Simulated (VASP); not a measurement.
Set up this calculation in VASP 6.6.1, as the native input.

- Task: single point
- Functional: PBEsol
- Potentials or basis: VASP PAW PBE potentials, release 64 (Cd)
- Cutoff: 500 eV
- k mesh: 15 × 15 × 7
- Occupations: fermi-dirac, width 0.1 eV
- Spin: no spin polarisation
- Dipole correction: no
- Further INCAR settings: ALGO = Normal; EDIFF = 1e-06; NBANDS = 19

The structure of Cd lies in POSCAR:

```
Cd
1.0
   -2.1343969407      1.7988994389      1.4765323112
    1.7988994389     -2.1343969407      1.4765323112
    4.1507392665      4.1507392665     -2.0909966004
Cd
2
Direct
    0.9349658320      0.0650341680      0.0000000000
    0.8150341680      0.1849658320      0.5000000000
```

The input as run:

INCAR

```
SYSTEM = Cd
ALGO = Normal
EDIFF = 1E-6
ENCUT = 500
GGA = PS
GGA_COMPAT = .False.
ISIF = 2
ISMEAR = -1
LASPH = .True.
LCHARG = .False.
LREAL = .False.
LWAVE = .False.
NBANDS = 19
NELM = 120
PREC = Accurate
SIGMA = 0.1
```

KPOINTS

```
k-points
0
Gamma
  15 15 7
  0 0 0
```

Potentials or basis: VASP PAW PBE potentials, release 64 (Cd).

The run is started by

```console
$ cat potpaw_PBE.64/Cd/POTCAR > POTCAR
$ mpirun -np 1 vasp_std > vasp.out
```

It gave:

* Pressure: -3.5 GPa
* Largest force: 0.021 eV/Å
* Band gap on the k mesh: zero (bands 12 and 13 overlap by 3.39 eV)

Caveat: the cell stands under tension; the PAW data sets were made with another functional, which shifts forces and pressure a little.

It took 4.7 min on 1 thread of Intel Xeon 8481C, with other jobs on the host, peak memory 0.39 GiB.
